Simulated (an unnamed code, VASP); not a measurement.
**One calculation of BAs, two programs**

```
B As
1.0
     0.00000    2.48759    2.58327
     2.48759    0.00000    2.58327
     2.48759    2.48759    0.00000
B As
1 1
Direct
  0.00000 0.00000 0.00000
  0.75000 0.75000 0.75000
```

Change from the starting cell: strain +0.040 along x and y, +0.080 along z, atoms carried along.

Alike in both runs: task single point; functional r2SCAN; k mesh 10 × 10 × 10; occupations gaussian, width 0.05 eV; no spin polarisation.

```csv
,VASP,unnamed code
version,VASP 6.6.1,unnamed code
potentials or method,"VASP PAW PBE potentials, release 64 (B, As)","scalar-relativistic, plane waves, PAW"
plane-wave cutoff (eV),520,500
valence electrons in the cell,8,18
```

|  | VASP | unnamed code | unnamed code less VASP |
| --- | --- | --- | --- |
| gap on the k mesh at the Fermi level (eV) | 1.25 | 1.25 | -0.004 |
| least direct gap on the mesh (eV) | 2.98 | 2.96 | -0.017 |
| pressure (GPa) | -15.8 | -15.8 | -0.02 |
| traceless stress, the component that is largest in VASP (GPa) | -4.96 | -4.96 | -0.001 |

VASP's potentials were made for PBE, not for r2SCAN. VASP's potentials hold 8 valence electrons a cell and the unnamed code's 18, so a difference there can come from the potentials and not from the codes.

Cost of the runs:

- unnamed code: 7 s of wall time on 2 threads of an Intel Xeon Platinum 8259CL (Skylake/Cascade Lake), started by `dft run input.yaml --threads 2 --pin off --max-ram 5120MiB --backend cpu --events-out ev --progress --plain --runs-dir out`.

Each run was timed once on a shared host, so it is rough. A run may also have computed things that aren't shown. The unnamed code was a development build. These times show the scale of the cost.
